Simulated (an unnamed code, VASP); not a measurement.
One calculation of SnTe, two programs

```xyz
2
Lattice="0.0000 3.2062 3.2062 3.2062 0.0000 3.2062 3.2062 3.2062 0.0000" Properties=species:S:1:pos:R:3 pbc="T T T"
Sn   -0.0368    0.0000    0.0000
Te    3.2404    3.2062    3.2062
```

Change from the starting cell: mode 1 frozen in at -0.037 Å, equal normal strain along x, y and z +0.0000.

Alike in both runs: task single point; functional PBE; k mesh 10 × 10 × 10; occupations gaussian, width 0.03 eV; no spin polarisation.

|  | VASP | unnamed code |
| --- | --- | --- |
| version | VASP 6.6.1 | unnamed code |
| potentials or method | VASP PAW PBE potentials, release 64 (Sn_d, Te) | scalar-relativistic, plane waves, PAW |
| plane-wave cutoff (eV) | 520 | 420 |
| valence electrons in the cell | 20 | 30 |

```tsv
	VASP	unnamed code	unnamed code less VASP
gap on the k mesh at the Fermi level (eV)	0.18	0.18	-0.002
least direct gap on the mesh (eV)	0.18	0.18	-0.002
pressure (GPa)	-0.1	0.0	+0.06
traceless stress, the component that is largest in VASP (GPa)	0.08	0.08	-0.002
rms of the force components (eV/Å)	0.008	0.009	+0.0012
```

Atom by atom the forces differ by 0.001 eV/Å (rms over components). VASP's potentials hold 20 valence electrons a cell and the unnamed code's 30, so a difference there can come from the potentials and not from the codes.

Spin-orbit coupling is off throughout.

Run times:

|  | VASP | unnamed code |
| --- | --- | --- |
| wall time | not given | 19 s |
| run on | 1 core | 1 thread |
| processor | Intel Xeon 6975P-C (Granite Rapids) | Arm Neoverse V1 |
| launch command | `mpirun -np 1 vasp_std > vasp.out` | `dft run input.yaml --threads 1 --pin off --max-ram 2048MiB --backend cpu --events-out ev --progress --plain --runs-dir out` |

Each run was timed once on a shared host, so it is rough. A run may also have computed things that aren't shown. The unnamed code was a development build. These times show the scale of the cost.
